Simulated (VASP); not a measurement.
Set up this calculation in VASP 6.6.1, as the native input.

- Task: single point
- Functional: PBE
- Potentials or basis: VASP PAW PBE potentials, release 64 (Fe)
- Cutoff: 600 eV
- k mesh: 17 × 17 × 17
- Occupations: fermi-dirac, width 0.1 eV
- Spin: no spin polarisation
- Dipole correction: no
- Further INCAR settings: ALGO = Normal; EDIFF = 1e-06; NBANDS = 10

The structure of Fe lies in POSCAR:

```
Fe
1.0
   -1.3807996972      1.3807996972      1.3807996972
    1.3807996972     -1.3807996972      1.3807996972
    1.3807996972      1.3807996972     -1.3807996972
Fe
1
Direct
    0.0000000000      0.0000000000      0.0000000000
```

The input as run:

INCAR

```
ALGO = Normal
EDIFF = 1E-6
ENCUT = 600
GGA = PE
GGA_COMPAT = False
ISIF = 2
ISMEAR = -1
LASPH = True
LCHARG = False
LREAL = False
LWAVE = False
NBANDS = 10
NELM = 120
PREC = Accurate
SIGMA = 0.1
```

KPOINTS

```
k-points
0
Gamma
  17 17 17
```

Potentials or basis: VASP PAW PBE potentials, release 64 (Fe).

Run with:

```console
$ cat potpaw_PBE.64/Fe/POTCAR > POTCAR
$ mpirun -np 1 vasp_std > vasp.out
```

Results of the run:

The pressure is -0.5 GPa. The band gap on the k mesh is zero (bands 4 and 5 overlap by 2.00 eV).

Caveat: the run has no spin polarisation.

It took 12 s on 1 thread of Intel(R) Xeon(R) Platinum 8375C CPU @ 2.90GHz (Ice Lake), with other jobs on the host, peak memory 0.14 GiB.
